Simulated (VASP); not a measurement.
# CaF2 (Fm-3m) in VASP: single point with PBE

Aim: the single point of CaF2 with PBE.

All numbers are computed with VASP 6.6.1; they aren't measurements. Logs are shortened: lines on timing, memory, paths and dates and some standing lists are left out, and cuts for length are marked.

## (1) The cell of the first run

Symmetry: Fm-3m, No. 225, cubic system. Conventional cell: a = 5.419 Å, b = 5.419 Å, c = 5.419 Å, α = 90.00°, β = 90.00°, γ = 90.00°. Ca (site symmetry m-3m) has 8 F at 2.35 Å within 3.1 Å. F (site symmetry -43m) has 4 Ca at 2.35 Å and 6 F at 2.71 Å within 3.1 Å.

## (2) Single point, PBE, non-collinear spin, zero start, spin-orbit coupling

The input, INCAR:

```
SYSTEM = CaF2
PREC = Accurate ; ENCUT = 600
EDIFF = 1E-6 ; ISMEAR = 0
SIGMA = 0.02 ; LREAL = .FALSE.
LASPH = .TRUE. ; NELM = 200
ALGO = Normal ; ISIF = 2
LWAVE = .FALSE. ; LCHARG = .TRUE.
MAGMOM = 0 0 0 0 0 0 0 0 0 ; LORBIT = 11
LSORBIT = .TRUE. ; GGA_COMPAT = .FALSE.
LORBMOM = .TRUE. ; GGA = PE
LVHAR = .TRUE. ; NBANDS = 37
```

The input, KPOINTS:

```
Automatic mesh
0
G
  8 8 8
  0 0 0
```

The input, POSCAR:

```
CaF2
1.0
    0.0000000000      2.7095005303      2.7095005303
    2.7095005303      0.0000000000      2.7095005303
    2.7095005303      2.7095005303      0.0000000000
Ca F
1 2
Direct
    0.0000000000      0.0000000000      0.0000000000
    0.2500000000      0.2500000000      0.2500000000
    0.7500000000      0.7500000000      0.7500000000
```

Potentials or basis: VASP PAW PBE potentials, release 64 (Ca_sv, F).

The run is started by

```
$ cat potpaw_PBE.64/Ca_sv/POTCAR potpaw_PBE.64/F/POTCAR > POTCAR
$ mpirun -np 1 vasp_ncl > vasp.out
```

OUTCAR:

```text
SYSTEM = CaF2
   PREC = Accurate
   ENCUT = 600
   EDIFF = 1E-6
   ISMEAR = 0
   LREAL = .FALSE.
   LASPH = .TRUE.
   NELM = 200
   ISIF = 2
   LORBIT = 11
   LSORBIT = .TRUE.
   GGA = PE

 ion  position               nearest neighbor table
   1  0.000  0.000  0.000-   2 2.35   3 2.35   3 2.35   3 2.35   3 2.35   2 2.35   2 2.35   2 2.35

   2  0.250  0.250  0.250-   1 2.35   1 2.35   1 2.35   1 2.35
   3  0.750  0.750  0.750-   1 2.35   1 2.35   1 2.35   1 2.35

  LATTYP: Found a face centered cubic cell.
 ALAT       =     5.4190010606

  Lattice vectors:

 A1 = (   0.0000000000,   2.7095005303,   2.7095005303)
 A2 = (   2.7095005303,   0.0000000000,   2.7095005303)
 A3 = (   2.7095005303,   2.7095005303,   0.0000000000)

Analysis of symmetry for initial positions (statically):
=====================================================================
 Subroutine PRICEL returns:
 Original cell was already a primitive cell.

 Routine SETGRP: Setting up the symmetry group for a
 face centered cubic supercell.

 Subroutine GETGRP returns: Found 48 space group operations
 (whereof 48 operations were pure point group operations)
 out of a pool of 48 trial point group operations.

The static configuration has the point symmetry O_h .

Analysis of symmetry for dynamics (positions and initial velocities):
=====================================================================
 Subroutine PRICEL returns:
 Original cell was already a primitive cell.

 Routine SETGRP: Setting up the symmetry group for a
 face centered cubic supercell.

 Subroutine GETGRP returns: Found 48 space group operations
 (whereof 48 operations were pure point group operations)
 out of a pool of 48 trial point group operations.

The dynamic configuration has the point symmetry O_h .

Analysis of structural, dynamic, and magnetic symmetry:
=====================================================================
 Subroutine PRICEL returns:
 Original cell was already a primitive cell.

 Routine SETGRP: Setting up the symmetry group for a
 face centered cubic supercell.

 Subroutine GETGRP returns: Found 48 space group operations
 (whereof 48 operations were pure point group operations)
 out of a pool of 48 trial point group operations.

The overall configuration has the point symmetry O_h .

 Subroutine INISYM returns: Found 48 space group operations
 (whereof 48 operations are pure point group operations),
[... 1119 lines left out ...]
      0.00000      0.00000      0.00000         0.000000     -0.000000     -0.000000
      1.35475      1.35475      1.35475         0.000000      0.000000      0.000000
      4.06425      4.06425      4.06425        -0.000000     -0.000000     -0.000000
 -----------------------------------------------------------------------------------
    total drift:                               -0.000000     -0.000000     -0.000000

  FREE ENERGIE OF THE ION-ELECTRON SYSTEM (eV)
  ---------------------------------------------------
  free  energy   TOTEN  =       -17.3133805403 eV

  energy  without entropy=      -17.3133805403  energy(sigma->0) =      -17.31338054

 orbital moment (x)

 # of ion     p       d       tot
 ----------------------------------------
  1        -0.000   0.000   0.000
  2         0.000   0.000   0.000
  3        -0.000   0.000  -0.000
 ----------------------------------------
            0.000   0.000   0.000

 orbital moment (y)

 # of ion     p       d       tot
 ----------------------------------------
  1        -0.000  -0.000  -0.000
  2         0.000   0.000   0.000
  3         0.000   0.000   0.000
 ----------------------------------------
            0.000  -0.000   0.000

 orbital moment (z)

 # of ion     p       d       tot
 ----------------------------------------
  1        -0.000   0.000  -0.000
  2         0.000   0.000   0.000
  3         0.000   0.000   0.000
 ----------------------------------------
           -0.000   0.000  -0.000

 Spin-Orbit-Coupling matrix elements

 Ion:    1  E_soc:     -0.0056496
 l=   1
     0.0000000    -0.0009403    -0.0009403
    -0.0009403     0.0000000    -0.0009403
    -0.0009403    -0.0009403     0.0000000
 l=   2
     0.0000000    -0.0000004     0.0000000    -0.0000004    -0.0000010
    -0.0000004     0.0000000    -0.0000007    -0.0000004    -0.0000002
     0.0000000    -0.0000007     0.0000000    -0.0000007     0.0000000
    -0.0000004    -0.0000004    -0.0000007     0.0000000    -0.0000002
    -0.0000010    -0.0000002     0.0000000    -0.0000002     0.0000000
 l=   3
     0.0000000     0.0000000     0.0000000     0.0000000     0.0000000     0.0000000     0.0000000
     0.0000000     0.0000000     0.0000000     0.0000000     0.0000000     0.0000000     0.0000000
     0.0000000     0.0000000     0.0000000     0.0000000     0.0000000     0.0000000     0.0000000
     0.0000000     0.0000000     0.0000000     0.0000000     0.0000000     0.0000000     0.0000000
[... 29 lines left out ...]
 l=   2
     0.0000000     0.0000000     0.0000000     0.0000000     0.0000000
     0.0000000     0.0000000     0.0000000     0.0000000     0.0000000
     0.0000000     0.0000000     0.0000000     0.0000000     0.0000000
     0.0000000     0.0000000     0.0000000     0.0000000     0.0000000
     0.0000000     0.0000000     0.0000000     0.0000000     0.0000000
 l=   3
     0.0000000     0.0000000     0.0000000     0.0000000     0.0000000     0.0000000     0.0000000
     0.0000000     0.0000000     0.0000000     0.0000000     0.0000000     0.0000000     0.0000000
     0.0000000     0.0000000     0.0000000     0.0000000     0.0000000     0.0000000     0.0000000
     0.0000000     0.0000000     0.0000000     0.0000000     0.0000000     0.0000000     0.0000000
     0.0000000     0.0000000     0.0000000     0.0000000     0.0000000     0.0000000     0.0000000
     0.0000000     0.0000000     0.0000000     0.0000000     0.0000000     0.0000000     0.0000000
     0.0000000     0.0000000     0.0000000     0.0000000     0.0000000     0.0000000     0.0000000

 total charge

# of ion       s       p       d       tot
------------------------------------------
    1        2.023   5.874   0.227   8.123
    2        1.730   4.398   0.000   6.128
    3        1.730   4.398   0.000   6.128
--------------------------------------------------
tot          5.482  14.671   0.227  20.379

 magnetization (x)

# of ion       s       p       d       tot
------------------------------------------
    1       -0.000   0.000  -0.000  -0.000
    2        0.000  -0.000   0.000  -0.000
    3        0.000  -0.000   0.000  -0.000
--------------------------------------------------
tot          0.000  -0.000  -0.000  -0.000

 magnetization (y)

# of ion       s       p       d       tot
------------------------------------------
    1        0.000   0.000  -0.000  -0.000
    2        0.000   0.000   0.000   0.000
    3        0.000   0.000   0.000   0.000
--------------------------------------------------
tot          0.000   0.000  -0.000  -0.000

 magnetization (z)

# of ion       s       p       d       tot
------------------------------------------
    1        0.000   0.000   0.000   0.000
    2        0.000  -0.000   0.000  -0.000
    3        0.000  -0.000   0.000  -0.000
--------------------------------------------------
tot          0.000  -0.000   0.000  -0.000
```

stdout:

```text
POSCAR found type information on POSCAR CaF
 POSCAR found :  2 types and       3 ions
 scaLAPACK will be used
 LDA part: xc-table for (Slater+PW92), standard interpolation
 POSCAR, INCAR and KPOINTS ok, starting setup
 FFT: planning ... GRIDC
 FFT: planning ... GRID_SOFT
 FFT: planning ... GRID
 WAVECAR not read
 entering main loop
```

Run time: 92 s. Hardware: 1 thread of AMD EPYC 7R13 (Zen 3), shared host; peak memory 0.31 GiB.

What came out:

```yaml
Free_energy: -17.3134 eV
Pressure: 4.6 GPa
Net_moment: 0.00 μB per cell
Valence_electrons_inside_the_program's_atomic_spheres: Ca 8.12; F 6.13
```

Moments on the atoms (μB; x, y, z):
```
Ca  0.00 0.00 0.00
F   0.00 0.00 0.00
F   0.00 0.00 0.00
```

Caveat: the cell stands under pressure.
